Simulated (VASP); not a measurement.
Crystal: TiAl3.

```
CELL_PARAMETERS angstrom
-1.91111 1.91111 4.28067
1.91111 -1.91111 4.28067
1.91111 1.91111 -4.28067
ATOMIC_POSITIONS crystal
Ti 0.00000 0.00000 0.00000
Al 0.25000 0.75000 0.50000
Al 0.75000 0.25000 0.50000
Al 0.50000 0.50000 0.00000
```

```yaml
Program: VASP 6.6.1
Task: relaxation of cell and atoms
Functional: revPBE
Potentials_or_basis: VASP PAW PBE potentials, release 64 (Ti_sv, Al)
Cutoff: 600 eV
k_mesh: 10 × 10 × 10
Occupations: fermi-dirac, width 0.05 eV
Spin: no spin polarisation
```

At the start: pressure 3.8 GPa; volume 15.63 Å³/atom.

**Question.** Where does the relaxation end?

**Answer.** Over 3 steps the energy falls by 6.2 meV/atom and the volume is 16.17 Å³/atom (+3.4 %); space group I4/mmm (No. 139, to 0.1 Å) before and after.

Step by step:
| step | energy change (eV) | largest force (eV/Å) | pressure (GPa) | volume (Å³) |
| --- | --- | --- | --- | --- |
| 1 | 0.0000 | 0.0000 | 3.82 | 62.54 |
| 2 | -0.0170 | 0.0000 | -1.90 | 65.98 |
| 3 | -0.0247 | 0.0000 | 0.02 | 64.69 |

Final structure:
```yaml
crystal:
  lattice:
    - [-1.93348, 1.93348, 4.32625]
    - [1.93348, -1.93348, 4.32625]
    - [1.93348, 1.93348, -4.32625]
  atoms:
    - { symbol: Ti, position: [0.00000, 0.00000, 0.00000] }
    - { symbol: Al, position: [0.25000, 0.75000, 0.50000] }
    - { symbol: Al, position: [0.75000, 0.25000, 0.50000] }
    - { symbol: Al, position: [0.50000, 0.50000, 0.00000] }
```

Caveat: the PAW data sets were made with another functional, which shifts forces and pressure a little.

Time and hardware: a run of the revPBE cell relaxation behind this (4 atoms in its input) took 13 min of wall time on one MPI rank of AMD EPYC 9R45 (Zen 5). The command was `mpirun -np 1 vasp_std > vasp.out`. The host was shared with other jobs, which can slow a run.
